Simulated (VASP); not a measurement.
# Pb (C2/c) in VASP: single point with r2SCAN

Aim: the single point of Pb with r2SCAN.

Everything below comes from runs of VASP 6.6.1. Logs are shortened: lines on timing, memory, paths and dates and some standing lists are left out, and cuts for length are marked.

## Step 1: The cell of the first run

It takes space group C2/c (No. 15, monoclinic). Conventional cell: a = 3.346 Å, b = 8.704 Å, c = 4.690 Å, α = 90.00°, β = 109.67°, γ = 90.00°. Within 4.2 Å of Pb (site symmetry 2) lie 10 Pb at 3.21 to 4.03 Å.

## Step 2: Single point, r2SCAN

POSCAR

```
Pb
1.0
   -3.0902359875      3.0646163453      1.6730439667
    3.0646163453     -3.0902359875      1.6730439667
    3.1359093057      3.1359093057     -1.7199663883
Pb
2
Direct
    0.9988872412      0.0011127588      0.0000000000
    0.7511127588      0.2488872412      0.5000000000
```

INCAR.step1

```
SYSTEM = Pb
PREC = Accurate
ENCUT = 520
ISMEAR = -1
SIGMA = 0.1
LREAL = .FALSE.
LASPH = .TRUE.
NELM = 100
ISYM = 0
NBANDS = 21
GGA = PE
ALGO = Normal
EDIFF = 1E-4
LWAVE = .TRUE.
LCHARG = .FALSE.
```

INCAR.step2

```
SYSTEM = Pb
PREC = Accurate
ENCUT = 520
EDIFF = 1E-6
ISMEAR = -1
SIGMA = 0.1
LREAL = .FALSE.
LASPH = .TRUE.
NELM = 100
ALGO = Normal
ISIF = 2
LWAVE = .FALSE.
LCHARG = .TRUE.
METAGGA = R2SCAN
LMIXTAU = .TRUE.
LELF = .TRUE.
LVHAR = .TRUE.
ISYM = 0
NBANDS = 21
ISTART = 1
```

KPOINTS

```
regular mesh
0
G
  11 11 7
  0 0 0
```

Potentials or basis: VASP PAW PBE potentials, release 64 (Pb_d).

Run with:

```bash
cat potpaw_PBE.64/Pb_d/POTCAR > POTCAR
cp INCAR.step1 INCAR
mpirun -np 1 vasp_std > vasp.out
cp INCAR.step2 INCAR
mpirun -np 1 vasp_std > vasp.out
```

OUTCAR:

```text
SYSTEM = Pb
   PREC = Accurate
   ENCUT = 520
   EDIFF = 1E-6
   ISMEAR = -1
   LREAL = .FALSE.
   LASPH = .TRUE.
   NELM = 100
   ISIF = 2
   METAGGA = R2SCAN
   ISYM = 0
   ISTART = 1

 ion  position               nearest neighbor table
   1  0.999  0.001  0.000-   2 3.21   2 3.21   2 3.21   2 3.21   2 3.95   2 3.95   2 4.03   2 4.03

   2  0.751  0.249  0.500-   1 3.21   1 3.21   1 3.21   1 3.21   1 3.95   1 3.95   1 4.03   1 4.03

IMPORTANT INFORMATION: All symmetrisations will be switched off!
NOSYMM: (Re-)initialisation of all symmetry stuff for point group C_1.

----------------------------------------------------------------------------------------

                                     Primitive cell

  volume of cell :      64.3118

  direct lattice vectors                    reciprocal lattice vectors
    -3.090235987  3.064616345  1.673043967     0.001066489  0.163539924  0.300116786
     3.064616345 -3.090235987  1.673043967     0.163539924  0.001066489  0.300116786
     3.135909306  3.135909306 -1.719966388     0.160115785  0.160115785  0.002451884

  length of vectors
     4.662671757  4.662671757  4.756694096     0.341784332  0.341784332  0.226451188

  position of ions in fractional coordinates (direct lattice)
     0.998887241  0.001112759  0.000000000
     0.751112759  0.248887241  0.500000000

  ion indices of the primitive-cell ions
   primitive index   ion index
                 1           1
                 2           2

----------------------------------------------------------------------------------------

 KPOINTS: regular mesh

Automatic generation of k-mesh.
 Grid dimensions read from file:
 generate k-points for:   11   11    7

 Generating k-lattice:

  Cartesian coordinates                     Fractional coordinates (reciprocal lattice)
     0.000096954  0.014867266  0.027283344     0.090909091  0.000000000  0.000000000
     0.014867266  0.000096954  0.027283344     0.000000000  0.090909091  0.000000000
     0.022873684  0.022873684  0.000350269     0.000000000  0.000000000  0.142857143

  Length of vectors
     0.031071303  0.031071303  0.032350170

  Shift w.r.t. Gamma in fractional coordinates (k-lattice)
     0.000000000  0.000000000  0.000000000

 Subroutine IBZKPT returns following result:
 ===========================================

 Found    424 irreducible k-points:

 Following reciprocal coordinates:
            Coordinates               Weight
  0.000000  0.000000  0.000000      1.000000
[... 38 lines left out ...]
   LSORBIT =      F    spin-orbit coupling
   LASPH  =      T    aspherical Exc in radial PAW
   ENCUT  =  520.0 eV  38.22 Ry    6.18 a.u.   8.67  8.67  8.84*2*pi/ulx,y,z
   NELM   =    100;   NELMIN=  2; NELMDL=  0     # of ELM steps
   EDIFF  = 0.1E-05   stopping-criterion for ELM
   LREAL  =      F    real-space projection
   EDIFFG = 0.1E-04   stopping-criterion for IOM
   NSW    =      0    number of steps for IOM
   IBRION =     -1    ionic relax: 0-MD 1-quasi-New 2-CG
   NFREE  =      0    steps in history (QN), initial steepest desc. (CG)
   ISIF   =      2    stress and relaxation
   ISYM   =      0    0-nonsym 1-usesym 2-fastsym
   POTIM  = 0.5000    time-step for ionic-motion
   TEBEG  =    0.0;   TEEND  =   0.0 temperature during run
   PSTRESS=    0.0 pullay stress
   NELECT =      28.0000    total number of electrons
   NUPDOWN=      -1.0000    fix difference up-down
   EMIN   =  10.00;   EMAX   =-10.00  energy-range for DOS
   EFERMI =   0.00;   METHOD = LEGACY
   ISMEAR =    -1;   SIGMA  =   0.10  broadening in eV -4-tet -1-fermi 0-gaus
   EFERMI_NEDOS =   21; number of points for ismear=-14 and -15
   IALGO  =     38    algorithm
   IMIX   =      4    mixing-type and parameters
     AMIX     =   0.40;   BMIX     =  1.00
     AMIX_MAG =   1.60;   BMIX_MAG =  1.00
  volume/ion in A,a.u.               =      32.16       217.00
  Fermi-wavevector in a.u.,A,eV,Ry     =   1.240787  2.344747 20.946881  1.539552
  Thomas-Fermi vector in A             =   2.375213
   LORBIT       =      0    0 simple, 1 ext, 2 COOP (PROOUT), +10 PAW based schemes
   METAGGA = R2SCAN    functional components
   LHFCALC =     F    Hartree Fock is set to
   AEXX    =    0.0000 exact exchange contribution
   IVDW    =     0    specifies the selected vdW correction
   LEPSILON=     F    determine dielectric tensor
   LRPA    =     F    only Hartree local field effects (RPA)
 non-spin polarized calculation
  energy-cutoff  :      520.00
  volume of cell :       64.31
 maximum number of plane-waves:      1749
   NGX = 17   NGY = 17   NGZ = 17

 number of electron      27.9999998 magnetization

 Free energy of the ion-electron system (eV)
  ---------------------------------------------------
  ext. energy  EPLUGINS =         0.00000000
  ---------------------------------------------------
  free energy    TOTEN  =      -112.40794865 eV

  energy without entropy =     -112.37179668  energy(sigma->0) =     -112.38987267

 E-fermi :   6.3227     XC(G=0): -10.5268

 val. band max:        6.3139608053   @ k =   0.2727   0.1818  -0.1429
 cond. band min:       6.3230562373   @ k =  -0.0909   0.3636   0.0000
 fundamental gap:      0.0090954320
 Fermi energy:         6.3226656343

 k-point     1 :       0.0000    0.0000    0.0000
  band No.  band energies     occupation
      1     -11.4647      2.00000
      2     -11.3350      2.00000
      3     -11.2832      2.00000
      4     -11.2706      2.00000
      5     -11.0071      2.00000
      6     -11.0057      2.00000
[... 565 lines left out ...]
     20      14.4478      0.00000
     21      15.0880      0.00000

 [... further k-points ...]

------------------------ aborting loop because EDIFF is reached ----------------------------------------

  FORCE on cell =-STRESS in cart. coord.  units (eV):
  Direction    XX          YY          ZZ          XY          YZ          ZX
  --------------------------------------------------------------------------------------
  -------------------------------------------------------------------------------------
  Total        0.0072091      0.0072100     -0.0032824      0.0040971     -0.0031710     -0.0031711
  in kB        0.1795979      0.1796214     -0.0817728      0.1020702     -0.0789978     -0.0790000
  external PRESSURE =       0.0924822 kB  Pullay stress =       0.0000000 kB

 VOLUME and BASIS-vectors are now :
 -----------------------------------------------------------------------------
  energy-cutoff  :      520.00
  volume of cell :       64.31
      direct lattice vectors                 reciprocal lattice vectors
    -3.090235987  3.064616345  1.673043967     0.001066489  0.163539924  0.300116786
     3.064616345 -3.090235987  1.673043967     0.163539924  0.001066489  0.300116786
     3.135909306  3.135909306 -1.719966388     0.160115785  0.160115785  0.002451884

 POSITION                                       TOTAL-FORCE (eV/Angst)
 -----------------------------------------------------------------------------------
     -3.08339      3.05777      1.67304        -0.000131      0.000131     -0.000000
      0.00958      3.10071      0.81306         0.000131     -0.000131      0.000000
 -----------------------------------------------------------------------------------
    total drift:                               -0.000000      0.000000      0.000000

  FREE ENERGIE OF THE ION-ELECTRON SYSTEM (eV)
  ---------------------------------------------------
  free  energy   TOTEN  =      -112.4079486505 eV

  energy  without entropy=     -112.3717966810  energy(sigma->0) =     -112.38987267
```

Run time: 44 min. Hardware: 1 thread of Intel Xeon 8259CL, shared host; peak memory 0.56 GiB.

What came out:

- Free energy: -112.4079 eV
- Pressure: 0.0 GPa
- Band gap on the k mesh: zero (bands 14 and 15 overlap by 3.16 eV)

Caveat: the PAW data sets were made with another functional, which shifts forces and pressure a little; spin-orbit coupling is left out, which moves the levels of the heavy elements.
